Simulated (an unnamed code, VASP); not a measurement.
# V2O3 in VASP and in the unnamed code

File INCAR:

```
PREC     = Accurate       # precision mode
ENCUT    = 600            # plane-wave cutoff, eV
EDIFF    = 1E-6           # SCF threshold, eV
ISMEAR   = -5             # smearing method
SIGMA    = 0.1            # smearing width, eV
LREAL    = F              # projectors in reciprocal space
LASPH    = T              # aspherical terms in the spheres
NELM     = 200            # most SCF steps
ALGO     = Normal         # electronic algorithm
ISIF     = 2              # what is computed and relaxed
LWAVE    = F              # write WAVECAR
LCHARG   = T              # write CHGCAR
ISPIN    = 2              # spin polarisation
MAGMOM   = 2 -2 -2 2 0 0 0 0 0 0 # initial moments
LORBIT   = 11             # projections on sites
LMAXMIX  = 4              # l up to which the mixer works
LDAU     = T              # DFT+U
LDAUTYPE = 2            
LDAUL    = 2 -1           # shell
LDAUU    = 6.5 0          # U, eV
LDAUJ    = 0 0          
LDAUPRINT= 1            
GGA      = PE             # functional
LELF     = T              # ELF
LVHAR    = T            
NBANDS   = 59             # bands
GGA_COMPAT= F
```

Contents of KPOINTS:

```
regular mesh
0
Gamma
  4 4 4
```

Contents of POSCAR:

```
V2O3
1.0
    2.4760004800      1.4295195400      4.6673300000
   -2.4760004800      1.4295195400      4.6673300000
    0.0000000000     -2.8590390800      4.6673300000
V O
4 6
Direct
    0.8463000000      0.8463000000      0.8463000000
    0.6537000000      0.6537000000      0.6537000000
    0.1537000000      0.1537000000      0.1537000000
    0.3463000000      0.3463000000      0.3463000000
    0.0650000000      0.4350000000      0.7500000000
    0.7500000000      0.0650000000      0.4350000000
    0.4350000000      0.7500000000      0.0650000000
    0.9350000000      0.5650000000      0.2500000000
    0.2500000000      0.9350000000      0.5650000000
    0.5650000000      0.2500000000      0.9350000000
```

Input for the unnamed code:

```yaml
crystal:
  lattice:
    - [2.47600048, 1.42951954, 4.66733]
    - [-2.47600048, 1.42951954, 4.66733]
    - [0.0, -2.85903908, 4.66733]
  atoms:
    - { symbol: V, position: [0.8463, 0.8463, 0.8463], spin: 2.0 }
    - { symbol: V, position: [0.6537, 0.6537, 0.6537], spin: -2.0 }
    - { symbol: V, position: [0.1537, 0.1537, 0.1537], spin: -2.0 }
    - { symbol: V, position: [0.3463, 0.3463, 0.3463], spin: 2.0 }
    - { symbol: O, position: [0.065, 0.435, 0.75] }
    - { symbol: O, position: [0.75, 0.065, 0.435] }
    - { symbol: O, position: [0.435, 0.75, 0.065] }
    - { symbol: O, position: [0.935, 0.565, 0.25] }
    - { symbol: O, position: [0.25, 0.935, 0.565] }
    - { symbol: O, position: [0.565, 0.25, 0.935] }
magnetization:
  spin_polarized: true
hamiltonian:
  xc: pbe
  pseudopotentials: { kind: paw }
  hubbard: { sites: [{ species: V, l: d, u_eff: 6.5 }] }
basis:
  ecutwfc: 420
kpoints:
  mp_grid: { grid: [4, 4, 4] }
scf:
  occupations: { method: tetrahedron }
  lower_state_search: "off"
  max_iter: 70
output:
  forces: true
  stress: true
```

Alike in both runs: task single point; functional PBE; k mesh 4 × 4 × 4; occupations tetrahedron; collinear spin; Hubbard terms V d U = 6.5 eV.

|  | VASP | unnamed code |
| --- | --- | --- |
| version | VASP 6.6.1 | unnamed code |
| potentials or method | VASP PAW PBE potentials, release 64 (V_sv, O) | PAW, plane waves, scalar-relativistic |
| plane-wave cutoff (eV) | 600 | 420 |
| valence electrons in the cell | 88 | 88 |

|  | VASP | unnamed code | unnamed code less VASP |
| --- | --- | --- | --- |
| gap on the k mesh at the Fermi level (eV) | 2.97 | 3.03 | +0.061 |
| rms of the force components (eV/Å) | 0.435 | 0.485 | +0.0499 |
| net moment per atom (μB) | 0.00 | 0.00 | 0.000 |
| size of the moment on the site where the two differ most (μB) | 1.90 | 1.53 | -0.378 |

Site moments also hang on the region over which each program counts them. The programs project onto different local orbitals, so the same U acts differently, and such runs can settle in different states. Atom by atom the forces differ by 0.050 eV/Å (rms over components). The unnamed code's warnings: band table not solved further, stability check not made, tetrahedron derivatives may miss energy slope.

How long it took:

- unnamed code: 19 s of wall time on 2 threads of an Arm Neoverse V2, started by `dft run input.yaml --threads 2 --pin off --max-ram 5120MiB --backend cpu --events-out ev --progress --plain --runs-dir out`.

Each time is that of a single run on a shared host, so it is rough. A time includes anything else that the run computed. The unnamed code was a development build. These times show the scale of the cost.
